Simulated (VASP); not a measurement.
Input of a VASP 6.6.1 run:

File INCAR:

```
  PREC = Accurate
  ENCUT = 600
  EDIFF = 1E-6
  ISMEAR = 0
  SIGMA = 0.1
  LREAL = False
  LASPH = True
  NELM = 150
  ALGO = Fast
  ISIF = 3
  LWAVE = False
  LCHARG = False
  ISPIN = 2
  MAGMOM = 0 3 3 3 0
  LORBIT = 11
  LMAXMIX = 4
  GGA = PE
  IBRION = 2
  NSW = 90
  EDIFFG = -0.04
```

File KPOINTS:

```
Automatic mesh
0
Gamma
  4 4 4
```

File POSCAR:

```
RbCo3Ag
1.0
    4.2799835900      0.0000000000      0.0000000000
    0.0000000000      4.2799835900      0.0000000000
    0.0000000000      0.0000000000      4.2799835900
Rb Co Ag
1 3 1
Direct
    0.0000000000      0.0000000000      0.0000000000
    0.5000000000      0.0000000000      0.5000000000
    0.5000000000      0.5000000000      0.0000000000
    0.0000000000      0.5000000000      0.5000000000
    0.5000000000      0.5000000000      0.5000000000
```

Potentials or basis: VASP PAW PBE potentials, release 64 (Rb_sv, Co, Ag).

Command:

```bash
$ cat potpaw_PBE.64/Rb_sv/POTCAR potpaw_PBE.64/Co/POTCAR potpaw_PBE.64/Ag/POTCAR > POTCAR
$ mpirun -np 1 vasp_std > vasp.out
```

What does it give for the relaxed volume?

24.56 Å³/atom.

Predict the net moment.

6.81 μB per cell.

The path:
| step | energy change (eV) | largest force (eV/Å) | pressure (GPa) | volume (Å³) |
| --- | --- | --- | --- | --- |
| 1 | 0.0000 | 0.0000 | 44.95 | 78.40 |
| 2 | -3.5853 | 0.0000 | -2.73 | 139.66 |
| 3 | -4.0662 | 0.0000 | 1.83 | 117.34 |
| 4 | -4.0909 | 0.0000 | -0.70 | 125.10 |
| 5 | -4.0962 | 0.0000 | -0.04 | 122.82 |

Caveat: the k points lie up to 0.32 Å⁻¹ apart in the final cell; the volume moved by over 15 % at a fixed basis, so the end points are rough.

Cost: the PBE cell relaxation behind this (5 atoms in its input) took 7.7 min of wall time on one MPI rank of Intel Xeon 8481C. The host was shared with other jobs, which can slow a run.
